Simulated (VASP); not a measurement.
# TePd: single point with LDA

Crystal: TePd.

```xyz
4
Lattice="4.1521 0.0000 0.0000 -2.0760 3.5958 0.0000 0.0000 0.0000 5.6719" Properties=species:S:1:pos:R:3 pbc="T T T"
Te    2.0761    1.1986    4.2539
Te    0.0000    2.3972    1.4180
Pd    0.0000    0.0000    2.8459
Pd    0.0000    0.0000    0.0000
```

```json
{"Program": "VASP 6.6.1", "Task": "single point", "Functional": "LDA", "Potentials or basis": "VASP PAW LDA potentials, release 64 (Te, Pd)", "Cutoff": "500 eV", "k mesh": "7 × 7 × 5", "Occupations": "fermi-dirac, width 0.1 eV", "Spin": "no spin polarisation"}
```

```
Pressure               : -3.2 GPa
Largest force          : 0.069 eV/Å
Band gap on the k mesh : zero (bands 16 and 17 overlap by 1.10 eV)
```

Forces in eV/Å, atoms in the order of the input:
```
Te   0.000  0.000  0.014
Te   0.000  0.000  0.013
Pd   0.000  0.000 -0.069
Pd   0.000  0.000  0.042
```

Stress tensor (GPa, compression positive):
```
-2.87  0.00  0.00
 0.00 -2.87  0.00
 0.00  0.00 -3.93
```

Levels at points of the mesh, in eV from the Fermi level:
| k point | band 14 | band 15 | band 16 | band 17 | band 18 | band 19 |
| --- | --- | --- | --- | --- | --- | --- |
| (0.00, 0.00, 0.00) | -1.11 | -0.28 | 0.46 | 1.78 | 1.78 | 2.30 |

Run time: 52 s on 1 thread of AMD EPYC 7R43 64-Core Processor (Zen 3), on a shared host, peak memory 0.16 GiB.

Caveat: the cell stands under tension; spin-orbit coupling is left out, which moves the levels of the heavy elements.
